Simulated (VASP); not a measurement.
Input of a VASP 6.6.1 run:

Contents of INCAR:

```
ALGO = Normal
EDIFF = 1E-6
ENCUT = 500
GGA = PE
GGA_COMPAT = F
ISIF = 2
ISMEAR = 0
IVDW = 12
LASPH = T
LCHARG = T
LELF = T
LREAL = F
LVHAR = T
LWAVE = F
NBANDS = 16
NELM = 120
PREC = Accurate
SIGMA = 0.02
```

File KPOINTS:

```
k-points
0
Gamma
  10 10 10
```

The input POSCAR:

```
ZnS
1.0
    0.0000000000      2.7142804562      2.7142804562
    2.7142804562      0.0000000000      2.7142804562
    2.7142804562      2.7142804562      0.0000000000
Zn S
1 1
Direct
    0.2500000000      0.2500000000      0.2500000000
    0.0000000000      0.0000000000      0.0000000000
```

Potentials or basis: VASP PAW PBE potentials, release 64 (Zn, S).

Run with:

```console
$ cat potpaw_PBE.64/Zn/POTCAR potpaw_PBE.64/S/POTCAR > POTCAR
$ mpirun -np 1 vasp_std > vasp.out
```

(1) Estimate the band gap on the k mesh.

(2) What does it give for the pressure?

(3) What does it give for the dispersion energy per atom?

Answers

(1) 2.05 eV.

(2) -2.0 GPa.

(3) -0.304 eV.

Cost: the PBE+D3(BJ) single point behind this (2 atoms in its input) needed 25 s of wall time on one MPI rank of Intel Xeon (Emerald Rapids). The host was shared with other jobs, which can slow a run.
